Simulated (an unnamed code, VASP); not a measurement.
## One calculation of B2AsH2, two programs

Contents of INCAR:

```
SYSTEM = B2AsH2
PREC     = Accurate       ! precision mode
ENCUT    = 600            ! plane-wave cutoff, eV
EDIFF    = 1E-6           ! SCF threshold, eV
ISMEAR   = 0              ! smearing method
SIGMA    = 0.1            ! smearing width, eV
LREAL    = .False.        ! projectors in reciprocal space
LASPH    = .True.         ! aspherical terms in the spheres
NELM     = 60             ! most SCF steps
ALGO     = Normal         ! electronic algorithm
ISIF     = 3              ! what is computed and relaxed
LWAVE    = .False.        ! write WAVECAR
LCHARG   = .False.        ! write CHGCAR
GGA      = PE             ! functional
IBRION   = 2              ! ionic algorithm
NSW      = 90             ! ionic steps
EDIFFG   = -0.04          ! ionic threshold
```

The input KPOINTS:

```
regular mesh
0
Gamma
  6 6 4
  0 0 0
```

Contents of POSCAR:

```
B2AsH2
1.0
    3.2022202100      0.0000000000      0.0000000000
   -1.6011101000      2.7732040500      0.0000000000
    0.0000000000      0.0000000000      5.5196706500
B H As
2 2 1
Direct
    0.6666666700      0.3333333300      0.5937268100
    0.3333333300      0.6666666700      0.4062731900
    0.6666666700      0.3333333300      0.2438246200
    0.3333333300      0.6666666700      0.7561753800
    0.0000000000      0.0000000000      0.0000000000
```

Input for the unnamed code:

```yaml
crystal:
  lattice:
    - [3.20222021, 0.0, 0.0]
    - [-1.6011101, 2.77320405, 0.0]
    - [0.0, 0.0, 5.51967065]
  atoms:
    - { symbol: B, position: [0.66666667, 0.33333333, 0.59372681] }
    - { symbol: B, position: [0.33333333, 0.66666667, 0.40627319] }
    - { symbol: H, position: [0.66666667, 0.33333333, 0.24382462] }
    - { symbol: H, position: [0.33333333, 0.66666667, 0.75617538] }
    - { symbol: As, position: [0.0, 0.0, 0.0] }
basis:
  ecutwfc: 420
kpoints:
  mp_grid: { grid: [6, 6, 4] }
hamiltonian:
  xc: pbe
scf:
  occupations: { method: gaussian, width: 0.1 }
  lower_state_search: "off"
output:
  forces: true
  stress: true
  eigenvalues: true
relax:
  adjacent_minimum: "off"
  f_tol: 0.04
  max_steps: 70
  cell: { stress_tol: 0.4 }
```

Change from the starting cell: species swapped into the CdCu2Se2 type (P-3m1, No. 164).

Alike in both runs: task relaxation of cell and atoms; functional PBE; k mesh 6 × 6 × 4; occupations gaussian, width 0.1 eV; no spin polarisation.

|  | VASP | unnamed code |
| --- | --- | --- |
| version | VASP 6.6.1 | unnamed code |
| potentials or method | VASP PAW PBE potentials, release 64 (B, H, As) | scalar-relativistic, plane waves, PAW |
| plane-wave cutoff (eV) | 600 | 420 |
| valence electrons in the cell | 13 | 23 |

The unnamed code gave:

* gap on the k mesh at the Fermi level, each at its own relaxed structure (eV): none
* relaxed volume (Å³/atom): 11.55
* relaxed length of the cell vector where the two differ most in proportion (Å): 9.444

Q: Estimate VASP's values.

A: gap on the k mesh at the Fermi level, each at its own relaxed structure (eV): none; relaxed volume (Å³/atom): 10.72; relaxed length of the cell vector where the two differ most in proportion (Å): 8.729.

A gap of «none» marks a metal or a gap that the smearing closes. One of these differences is far larger than is usual between the two programs; its cause wasn't traced. VASP's potentials hold 13 valence electrons a cell and the unnamed code's 23, so a difference there can come from the potentials and not from the codes.

The k mesh is coarse, so the values compare programs but aren't converged.

Cost of the runs:

|  | unnamed code | VASP |
| --- | --- | --- |
| wall time | 113 s | not given |
| run on | 1 thread | 1 core |
| processor | Intel Xeon at 2.5 GHz (Skylake/Cascade Lake) | Intel Xeon 8259CL |
| launch command | `dft run input.yaml --threads 1 --pin off --max-ram 2560MiB --backend cpu --events-out ev --progress --plain --runs-dir out` | `mpirun -np 1 vasp_std > vasp.out` |

Each run was timed once on a shared host, so it is rough. The unnamed code's time covers its whole relaxation, of 33 steps. The unnamed code was a development build.
